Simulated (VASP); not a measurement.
**CoCN: single point with r2SCAN**

Crystal: CoCN.

```
CELL_PARAMETERS angstrom
1.42044 0.82009 3.65450
-1.42044 0.82009 3.65450
0.00000 -1.64018 3.65450
ATOMIC_POSITIONS crystal
Co 0.00250 0.00250 0.00250
N 0.56183 0.56183 0.56183
C 0.44488 0.44488 0.44488
```

- Program: VASP 6.6.1
- Task: single point
- Functional: r2SCAN
- Potentials or basis: VASP PAW PBE potentials, release 64 (Co, N, C)
- Cutoff: 660 eV
- k mesh: 11 × 11 × 11
- Occupations: fermi-dirac, width 0.05 eV
- Spin: collinear spin, ferromagnetic start
- Starting moments: [2.0, 0.0, 0.0] μB

```yaml
Pressure: -15.7 GPa
Largest_force: 1.091 eV/Å
Band_gap_on_the_k_mesh: zero (filled and empty bands overlap)
Net_moment: 0.00 μB per cell
Valence_electrons_inside_the_program's_atomic_spheres: Co 8.40; N 3.83; C 2.46
```

Forces on the atoms (eV/Å):
```
Co   0.000  0.000 -0.098
N    0.000  0.000 -0.993
C    0.000  0.000  1.091
```

Stress tensor (GPa, compression positive):
```
-10.36   0.00   0.00
  0.00 -10.36   0.00
  0.00   0.00 -26.40
```

Levels at points of the mesh, in eV from the Fermi level:
Spin up:
```tsv
k point	band 6	band 7	band 8	band 9	band 10	band 11	band 12	band 13
(0.00, 0.00, 0.00)	-2.21	-2.21	-1.60	-1.41	-1.41	6.61	6.61	10.56
```
Spin down:
```tsv
k point	band 6	band 7	band 8	band 9	band 10	band 11	band 12	band 13
(0.00, 0.00, 0.00)	-2.21	-2.21	-1.60	-1.41	-1.41	6.61	6.61	10.56
```

It took 46 min on 1 thread of Oxide Virtual Turin-like Processor, on a shared host, peak memory 0.35 GiB.

Caveat: the stress differs along the axes, from -26 to -10 GPa; the moments typed at the start vanished in this run; the PAW data sets were made with another functional, which shifts forces and pressure a little. With open d or f shells a metallic result of r2SCAN can be an artefact of self-interaction; +U or a hybrid may open a gap.
